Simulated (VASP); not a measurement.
# Mg (P6/mmm) in VASP: notebook, part 2 of 2

VASP 6.6.1. Earlier steps stand in the parts before.

**5. Single point, LDA**

The input, INCAR:

```
SYSTEM = Mg
PREC = Accurate ; ENCUT = 600
EDIFF = 1E-6 ; ISMEAR = 0
SIGMA = 0.15 ; LREAL = .FALSE.
LASPH = .TRUE. ; NELM = 120
ALGO = Normal ; ISIF = 2
LWAVE = .FALSE. ; LCHARG = .FALSE.
GGA = CA ; NBANDS = 7
GGA_COMPAT = .FALSE.
```

The input, KPOINTS:

```
regular mesh
0
G
  21 21 18
  0 0 0
```

The input, POSCAR:

```
Mg
1.0
    3.2858358526      0.0000000000      0.0000000000
   -1.6429179263      2.8456173210      0.0000000000
    0.0000000000      0.0000000000      2.6239614745
Mg
1
Direct
    0.0000000000      0.0000000000      0.0000000000
```

Potentials or basis: VASP PAW LDA potentials, release 64 (Mg).

Command:

```
$ cat potpaw_LDA.64/Mg/POTCAR > POTCAR
$ mpirun -np 1 vasp_std > vasp.out
```

OUTCAR:

```text
SYSTEM = Mg
   PREC = Accurate
   ENCUT = 600
   EDIFF = 1E-6
   ISMEAR = 0
   LREAL = .FALSE.
   LASPH = .TRUE.
   NELM = 120
   ISIF = 2
   GGA = CA

 ion  position               nearest neighbor table
   1  0.000  0.000  0.000-

  LATTYP: Found a hexagonal cell.
 ALAT       =     3.2858358526
 C/A-ratio  =     0.7985674246

  Lattice vectors:

 A1 = (   3.2858358526,   0.0000000000,   0.0000000000)
 A2 = (  -1.6429179263,   2.8456173210,   0.0000000000)
 A3 = (   0.0000000000,   0.0000000000,   2.6239614745)

Analysis of symmetry for initial positions (statically):
=====================================================================
 Subroutine PRICEL returns:
 Original cell was already a primitive cell.

 Routine SETGRP: Setting up the symmetry group for a
 hexagonal supercell.

 Subroutine GETGRP returns: Found 24 space group operations
 (whereof 24 operations were pure point group operations)
 out of a pool of 24 trial point group operations.

The static configuration has the point symmetry D_6h.

Analysis of symmetry for dynamics (positions and initial velocities):
[... 154 lines left out ...]
  free energy    TOTEN  =        -1.38012762 eV

  energy without entropy =       -1.37501985  energy(sigma->0) =       -1.37757373

 E-fermi :   2.1185     XC(G=0):  -8.4361

 val. band max:        2.1184007627   @ k =   0.3333   0.1905   0.1111
 cond. band min:       2.1423377732   @ k =   0.3333   0.3333   0.1667
 fundamental gap:      0.0239370104
 Fermi energy:         2.1185220267

 k-point     1 :       0.0000    0.0000    0.0000
  band No.  band energies     occupation
      1      -4.5187      2.00000
      2      11.6292      0.00000
      3      12.2888      0.00000
      4      12.2888      0.00000
      5      12.5208      0.00000
      6      12.5208      0.00000
      7      14.9285      0.00000
[... 221 lines left out ...]
 k-point    24 :       0.1905    0.0952    0.0000
  band No.  band energies     occupation
      1      -3.3473      2.00000
      2       5.8881      0.00000
      3       7.4959      0.00000
      4      12.1018      0.00000
      5      14.9145      0.00000
      6      17.3239      0.00000
      7      17.5647      0.00000

 [... further k-points ...]
[... 5 lines left out ...]
  --------------------------------------------------------------------------------------
  -------------------------------------------------------------------------------------
  Total       -0.7725550     -0.7725550      2.0680495      0.0000000      0.0000000      0.0000000
  in kB      -50.4498858    -50.4498858    135.0491016      0.0000000      0.0000000      0.0000000
  external PRESSURE =      11.3831100 kB  Pullay stress =       0.0000000 kB

 VOLUME and BASIS-vectors are now :
 -----------------------------------------------------------------------------
  energy-cutoff  :      600.00
  volume of cell :       24.53
      direct lattice vectors                 reciprocal lattice vectors
     3.285835853  0.000000000  0.000000000     0.304336566  0.175708798  0.000000000
    -1.642917926  2.845617321  0.000000000     0.000000000  0.351417597  0.000000000
     0.000000000  0.000000000  2.623961475     0.000000000  0.000000000  0.381103156

 POSITION                                       TOTAL-FORCE (eV/Angst)
 -----------------------------------------------------------------------------------
      0.00000      0.00000      0.00000        -0.000000      0.000000      0.000000
 -----------------------------------------------------------------------------------
    total drift:                               -0.000000     -0.000000      0.000000

  FREE ENERGIE OF THE ION-ELECTRON SYSTEM (eV)
  ---------------------------------------------------
  free  energy   TOTEN  =        -1.3801276170 eV

  energy  without entropy=       -1.3750198472  energy(sigma->0) =       -1.37757373
```

OSZICAR:

```text
N       E                     dE             d eps       ncg     rms          rms(c)
DAV:   1    -0.729137919626E+00   -0.72914E+00   -0.83544E+02  7049   0.218E+02
DAV:   2    -0.138992649323E+01   -0.66079E+00   -0.63514E+00  8764   0.111E+01
DAV:   3    -0.139270533687E+01   -0.27788E-02   -0.27775E-02  8904   0.787E-01
DAV:   4    -0.139270946864E+01   -0.41318E-05   -0.41319E-05  9492   0.228E-02
DAV:   5    -0.139270947903E+01   -0.10397E-07   -0.10326E-07  9226   0.774E-04    0.581E-01
DAV:   6    -0.138548794230E+01    0.72215E-02   -0.84802E-04  8456   0.987E-02    0.369E-01
DAV:   7    -0.138012905665E+01    0.53589E-02   -0.30018E-03  8281   0.186E-01    0.204E-02
DAV:   8    -0.138012794053E+01    0.11161E-05   -0.25074E-05  9093   0.258E-02    0.389E-03
DAV:   9    -0.138012761696E+01    0.32357E-06   -0.25256E-07  8148   0.199E-03
   1 F= -.13801276E+01 E0= -.13775737E+01  d E =-.510777E-02
```

stdout:

```text
POSCAR found type information on POSCAR Mg
 POSCAR found :  1 types and       1 ions
 scaLAPACK will be used
 LDA part: xc-table for (Slater(with rela. corr.)+CA(PZ))
 , standard interpolation
 POSCAR, INCAR and KPOINTS ok, starting setup
 FFT: planning ... GRIDC
 FFT: planning ... GRID_SOFT
 FFT: planning ... GRID
 WAVECAR not read
 entering main loop
```

Wall time 60 s (1 thread of Intel Xeon (Emerald Rapids), shared host); peak memory 0.22 GiB.

Results:

```yaml
Free_energy: -1.3801 eV
Pressure: 1.1 GPa
Band_gap_on_the_k_mesh: zero (bands 1 and 2 overlap by 4.84 eV)
```

Stress tensor (GPa, compression positive):
```
-5.04  0.00  0.00
 0.00 -5.04  0.00
 0.00  0.00 13.50
```

Levels at points of the mesh, in eV from the Fermi level:
| k point | band 1 | band 2 | band 3 | band 4 | band 5 | band 6 |
| --- | --- | --- | --- | --- | --- | --- |
| (0.00, 0.00, 0.00) | -6.64 | 9.51 | 10.17 | 10.17 | 10.40 | 10.40 |
| (0.00, 0.00, 0.50) | -1.57 | -1.06 | 13.43 | 13.43 | 14.32 | 14.32 |

Caveat: the stress differs along the axes, from -5 to 14 GPa.

**6. Overview**

```tsv
cell	gap on the mesh (eV)	pressure (GPa)
a = 2.870, b = 2.870, c = 3.438 Å, angles 90.0, 90.0, 120.0°, 1 atom	none	2.5
a = 2.955, b = 2.955, c = 3.245 Å, angles 90.0, 90.0, 120.0°, 1 atom	none	0.4
a = 3.001, b = 3.001, c = 3.146 Å, angles 90.0, 90.0, 120.0°, 1 atom	none	-0.3
a = 3.286, b = 3.286, c = 2.624 Å, angles 90.0, 90.0, 120.0°, 1 atom	none	1.1
```

Alike in all rows: task single point; level LDA; potentials or basis VASP PAW LDA potentials, release 64 (Mg); no spin polarisation; k mesh 21 × 21 × 18; cutoff (eV) 600; smearing gaussian 0.15 eV.

Caveats: the stress differs along the axes, from -5 to 6 GPa (at least some runs); the stress differs along the axes, from -3 to 2 GPa (at least some runs); the stress differs along the axes, from -5 to 14 GPa (at least some runs).

Total energies depend on the potentials used, so only differences within one code and one set of settings carry meaning.

The gap in the log of VASP goes by the Fermi energy; the results here count the filled bands.